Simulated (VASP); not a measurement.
Input of a VASP 6.6.1 run:

File INCAR:

```
SYSTEM = InSe
PREC = Accurate ; ENCUT = 400
EDIFF = 1E-6 ; ISMEAR = 0
SIGMA = 0.04 ; LREAL = .False.
LASPH = .True. ; NELM = 120
ALGO = Normal ; ISIF = 2
LWAVE = .False. ; LCHARG = .False.
LDIPOL = .True. ; IDIPOL = 3
DIPOL = 0.5 0.5 0.620 ; GGA = PS
IVDW = 12 ; NBANDS = 27
GGA_COMPAT = .False. ; NELMDL = -8
```

KPOINTS

```
regular mesh
0
Gamma
  12 12 1
  0 0 0
```

POSCAR

```
InSe
1.0
    3.9382096233      0.0000000000      0.0000000000
   -1.9691048117      3.4105895792      0.0000000000
    0.0000000000      0.0000000000     26.3400000000
Se In
2 2
Direct
    0.6666666667      0.3333333333      0.5175141428
    0.6666666667      0.3333333333      0.7216714198
    0.0000000000      0.0000000000      0.5674527162
    0.0000000000      0.0000000000      0.6720633077
```

Potentials or basis: VASP PAW PBE potentials, release 64 (Se, In_d).

The run is started by

```console
$ cat potpaw_PBE.64/Se/POTCAR potpaw_PBE.64/In_d/POTCAR > POTCAR
$ mpirun -np 1 vasp_std > vasp.out
```

What does it give for the band gap on the k mesh?

1.90 eV (least direct gap 1.98 eV).

Estimate the dispersion energy per atom.

-0.210 eV.

What does it give for the largest force?

0.041 eV/Å.

Forces on the atoms (eV/Å):
```
Se   0.000  0.000  0.038
Se   0.000  0.000  0.025
In   0.000  0.000 -0.022
In   0.000  0.000 -0.041
```

Caveat: the PAW data sets were made with another functional, which shifts forces and pressure a little; spin-orbit coupling is left out, which moves the levels of the heavy elements.

Timing: the PBEsol+D3(BJ) single point behind this (4 atoms in its input) took 6.6 min of wall time on one MPI rank of Intel Xeon 8481C. The host was shared with other jobs.
